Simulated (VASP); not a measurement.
Here is a VASP 6.6.1 calculation.

INCAR

```
SYSTEM = Be2CN
PREC = Accurate
ENCUT = 600
EDIFF = 1E-7
ISMEAR = 0
SIGMA = 0.1
LREAL = .FALSE.
LASPH = .TRUE.
NELM = 60
ALGO = Normal
ISIF = 3
LWAVE = .FALSE.
LCHARG = .FALSE.
GGA = PE
IBRION = 2
NSW = 90
EDIFFG = -0.04
```

The input KPOINTS:

```
regular mesh
0
G
  6 6 4
  0 0 0
```

Contents of POSCAR:

```
Be2CN
1.0
    2.8042218200      0.0000000000      0.0000000000
   -1.4021109100      2.4285273300      0.0000000000
    0.0000000000      0.0000000000      4.6449013800
Be C N
2 1 1
Direct
    0.0000000000      0.0000000000      0.0000000000
    0.3333333300      0.6666666700      0.5166264300
    0.0000000000      0.0000000000      0.3758960300
    0.3333333300      0.6666666700      0.8820809100
```

Potentials or basis: VASP PAW PBE potentials, release 64 (Be, C, N).

Command:

```bash
$ cat potpaw_PBE.64/Be/POTCAR potpaw_PBE.64/C/POTCAR potpaw_PBE.64/N/POTCAR > POTCAR
$ mpirun -np 1 vasp_std > vasp.out
```

Q: What does it give for the space group after relaxing (to 0.05 Å)?

A: P-6m2 (No. 187).

Q: Estimate the relaxed volume.

A: 7.82 Å³/atom.

Final structure:
```cif
data_structure
_symmetry_space_group_name_H-M 'P 1'
_symmetry_Int_Tables_number 1
_cell_length_a 3.0356
_cell_length_b 3.0356
_cell_length_c 3.9212
_cell_angle_alpha 90.000
_cell_angle_beta 90.000
_cell_angle_gamma 120.000
_cell_volume 31.29
loop_
_atom_site_label
_atom_site_type_symbol
_atom_site_fract_x
_atom_site_fract_y
_atom_site_fract_z
_atom_site_occupancy
Be1 Be 0.00000 0.00000 0.94301 1
Be2 Be 0.33333 0.66667 0.44450 1
C1 C 0.00000 0.00000 0.44361 1
N1 N 0.33333 0.66667 0.94348 1
```

Caveat: the k points lie up to 0.40 Å⁻¹ apart in the final cell.

Time and hardware: the PBE cell relaxation behind this (4 atoms in its input) took 3.9 min of wall time on one MPI rank of Intel Xeon 6975P-C. The host was shared with other jobs.
